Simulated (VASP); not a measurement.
Here is a VASP 6.6.1 calculation.

INCAR

```
SYSTEM = Zr
PREC = Accurate ; ENCUT = 500
EDIFF = 1E-7 ; ISMEAR = -1
SIGMA = 0.1 ; LREAL = .False.
LASPH = .True. ; NELM = 120
ALGO = Normal ; ISIF = 3
LWAVE = .False. ; LCHARG = .False.
GGA = RP ; IBRION = 2
NSW = 80 ; EDIFFG = -0.01
GGA_COMPAT = .False. ; NELMIN = 4
```

KPOINTS

```
regular mesh
0
Gamma
  11 11 11
  0 0 0
```

File POSCAR:

```
Zr
1.0
    2.9295905682      0.0000000000      0.0000000000
    0.0000000000      2.9295905682      0.0000000000
    0.0000000000      0.0000000000      2.9295905682
Zr
1
Direct
    0.0000000000      0.0000000000      0.0000000000
```

Potentials or basis: VASP PAW PBE potentials, release 64 (Zr_sv).

Command:

```sh
$ cat potpaw_PBE.64/Zr_sv/POTCAR > POTCAR
$ mpirun -np 1 vasp_std > vasp.out
```

Problem. Predict the band gap on the k mesh.

Solution. Zero (bands 6 and 7 overlap by 2.33 eV).

Problem. Predict the relaxed volume.

Solution. 25.48 Å³/atom.

Problem. Estimate the relaxed cell.

Solution. a = 2.942 Å, b = 2.942 Å, c = 2.942 Å, α = 90.00°, β = 90.00°, γ = 90.00°.

Problem. Estimate the space group after relaxing (to 0.1 Å).

Solution. Pm-3m (No. 221).

Final structure:
```
Zr
1.0
     2.94245    0.00000    0.00000
     0.00000    2.94245    0.00000
     0.00000    0.00000    2.94245
Zr
1
Direct
  0.00000 0.00000 0.00000
```

Caveat: the PAW data sets were made with another functional, which shifts forces and pressure a little.

The RPBE cell relaxation behind this took 22 s of wall time on one MPI rank of Intel Xeon 8481C. The host was shared with other jobs, which can slow a run.
